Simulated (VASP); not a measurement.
Input of a VASP 6.6.1 run:

File INCAR:

```
SYSTEM = SnTe
  PREC = Accurate
  ENCUT = 520
  EDIFF = 1E-6
  ISMEAR = 0
  SIGMA = 0.03
  LREAL = .False.
  LASPH = .True.
  NELM = 100
  ALGO = Normal
  ISIF = 2
  LWAVE = .False.
  LCHARG = .False.
  NBANDS = 17
```

Contents of KPOINTS:

```
Automatic mesh
0
Gamma
  10 10 10
  0 0 0
```

The input POSCAR:

```
SnTe
1.0
    0.0000000000      3.0094092235      3.3368578955
    3.0094092235      0.0000000000      3.3368578955
    3.0094092235      3.0094092235      0.0000000000
Sn Te
1 1
Direct
    0.0272561802     -0.0272561802     -0.0272561802
    0.4746427810      0.5253572190      0.5253572190
```

Potentials or basis: VASP PAW LDA potentials, release 64 (Sn_d, Te).

Run with:

```console
$ cat potpaw_LDA.64/Sn_d/POTCAR potpaw_LDA.64/Te/POTCAR > POTCAR
$ mpirun -np 1 vasp_std > vasp.out
```

Task: Estimate the band gap on the k mesh.

Result: 0.11 eV (least direct gap 0.49 eV).

Task: Predict the largest force.

Result: 1.197 eV/Å.

Task: Estimate the pressure.

Result: 3.8 GPa.

Stress tensor (GPa, compression positive):
```
11.36  0.00  0.00
 0.00  6.02  0.00
 0.00  0.00 -6.06
```

Caveat: the cell differs from its parent crystal (atoms displaced along a vibrational mode, the cell strained); the stress differs along the axes, from -6 to 11 GPa; semilocal functionals underestimate gaps, and a narrow one can read as zero; spin-orbit coupling is left out, which moves the levels of the heavy elements; forces of over 1 eV/Å act on the atoms, so gaps and moduli don't describe the material at rest. A k mesh can miss the band edges.

Run time: the LDA single point behind this (2 atoms in its input) took 76 s (wall time) on one MPI rank of Intel Xeon 6975P-C (Granite Rapids). The host was shared with other jobs, which can slow a run.
